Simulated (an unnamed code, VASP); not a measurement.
Two plane-wave programs on MoS2

```xyz
3
Lattice="3.2908 0.0000 0.0000 -1.6454 2.8499 0.0000 0.0000 0.0000 6.4363" Properties=species:S:1:pos:R:3 pbc="T T T"
Mo    0.0000    0.0000    3.2181
S     1.6454    0.9500    4.7930
S     0.0000    1.8999    1.6433
```

Alike in both runs: task single point; functional r2SCAN; k mesh 9 × 9 × 4; occupations fermi-dirac, width 0.05 eV; no spin polarisation.

|  | VASP | unnamed code |
| --- | --- | --- |
| version | VASP 6.6.1 | unnamed code |
| potentials or method | VASP PAW PBE potentials, release 64 (Mo_sv, S) | unnamed-code PAW |
| plane-wave cutoff (eV) | 520 | 500 |
| valence electrons in the cell | 26 | 26 |

The unnamed code gave:

```
gap on the k mesh at the Fermi level (eV)                     : none
pressure (GPa)                                                : -7.0
traceless stress, the component that is largest in VASP (GPa) : -0.17
rms of the force components (eV/Å)                            : 0.372
```

Question: Estimate VASP's values.

Answer: gap on the k mesh at the Fermi level (eV): none; pressure (GPa): -7.0; traceless stress, the component that is largest in VASP (GPa): -0.18; rms of the force components (eV/Å): 0.369.

VASP's potentials were made for PBE, not for r2SCAN. Atom by atom the forces differ by 0.003 eV/Å (rms over components). A gap of «none» marks a metal or a gap that the smearing closes.

How long it took:

- unnamed code: 1.5 s of wall time on 2 threads of an Intel Xeon 6975P-C (Granite Rapids), started by `dft run input.yaml --threads 2 --pin off --max-ram 5632MiB --backend cpu --events-out ev --progress --plain --runs-dir out`.

Each time is that of a single run on a host shared with other jobs, which can slow it. A run may also have computed things that aren't shown. The unnamed code was a development build.
